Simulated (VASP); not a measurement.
**Mg2SO: single point with HSE06**

Crystal: Mg2SO.

```
CELL_PARAMETERS angstrom
3.40839 0.00000 0.00000
0.00000 3.40839 0.00000
0.00000 0.00000 5.03964
ATOMIC_POSITIONS crystal
O 0.00000 0.00000 0.00000
Mg 0.00000 0.00000 0.50000
Mg 0.50000 0.50000 0.00000
S 0.50000 0.50000 0.50000
```

This cell differs from its parent crystal: uniaxial z strain +5.8%.

```
Program             : VASP 6.6.1
Task                : single point
Functional          : HSE06
Potentials or basis : VASP PAW PBE potentials, release 64 (O, Mg, S)
Cutoff              : 520 eV
k mesh              : 6 × 6 × 4
Occupations         : gaussian, width 0.01 eV
Spin                : no spin polarisation
```

```
Pressure               : -5.4 GPa
Band gap on the k mesh : 3.92 eV
```

Stress tensor (GPa, compression positive):
```
-3.56  0.00  0.00
 0.00 -3.56  0.00
 0.00  0.00 -9.04
```

Levels at points of the mesh, in eV from the valence-band top:
| k point | band 6 | band 7 | band 8 | band 9 | band 10 | band 11 |
| --- | --- | --- | --- | --- | --- | --- |
| (0.00, 0.00, 0.00) | -0.13 | -0.13 | 0.00 | 3.92 | 6.14 | 6.31 |
| (0.50, 0.00, 0.00) | -1.69 | -0.58 | -0.56 | 7.69 | 7.74 | 8.16 |
| (0.50, 0.50, 0.00) | -1.61 | -1.61 | -1.13 | 4.46 | 6.72 | 6.73 |
| (0.00, 0.00, 0.50) | -0.94 | -0.75 | -0.75 | 6.64 | 7.01 | 7.14 |
| (0.50, 0.00, 0.50) | -0.65 | -0.57 | -0.55 | 4.94 | 7.54 | 9.00 |
| (0.50, 0.50, 0.50) | -2.39 | -2.28 | -1.53 | 5.87 | 8.00 | 8.00 |

Wall time 57 min on 1 thread of AMD EPYC 9755 128-Core Processor (shared host), peak memory 0.28 GiB.

Caveat: the cell differs from its parent crystal (uniaxial z strain +5.8%); the stress differs along the axes, from -9 to -4 GPa; the PAW data sets were made with another functional, which shifts forces and pressure a little.
